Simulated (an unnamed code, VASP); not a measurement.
**KI in VASP and in the unnamed code**

```
K I
1.0
     4.35556    0.00000    0.00000
     0.00000    4.35556    0.00000
     0.00000    0.00000    4.16246
K I
1 1
Direct
  0.00000 0.00000 0.00000
  0.50000 0.50000 0.50000
```

Change from the starting cell: strain +0.015 along x and y, -0.030 along z, atoms carried along.

Alike in both runs: task single point; functional PBE; k mesh 6 × 6 × 6; occupations gaussian, width 0.05 eV; no spin polarisation.

```csv
,VASP,unnamed code
version,VASP 6.6.1,unnamed code
potentials or method,"VASP PAW PBE potentials, release 64 (K_sv, I)","scalar-relativistic, plane waves, PAW"
plane-wave cutoff (eV),520,420
valence electrons in the cell,16,26
```

VASP gave:

```
gap on the k mesh at the Fermi level (eV)                     : 3.13
least direct gap on the mesh (eV)                             : 3.45
pressure (GPa)                                                : 0.5
traceless stress, the component that is largest in VASP (GPa) : 0.94
```

Which values does the unnamed code return?

gap on the k mesh at the Fermi level (eV): 3.14; least direct gap on the mesh (eV): 3.45; pressure (GPa): 0.5; traceless stress, the component that is largest in VASP (GPa): 0.94.

VASP's potentials hold 16 valence electrons a cell and the unnamed code's 26, so a difference there can come from the potentials and not from the codes.

Spin-orbit coupling is off throughout.

Time and hardware:

|  | VASP | unnamed code |
| --- | --- | --- |
| wall time | not given | 3.3 s |
| run on | 1 core | 1 thread |
| processor | AMD EPYC 9R45 (Zen 5) | not recorded |
| launch command | `mpirun -np 1 vasp_std > vasp.out` | `dft run input.yaml --threads 1 --pin off --max-ram 1228MiB --backend cpu --events-out ev --progress --plain --runs-dir out` |

Each run was timed once on a host shared with other jobs, which can slow it. A time includes anything else that the run computed. The unnamed code was a development build. These times show the scale of the cost.
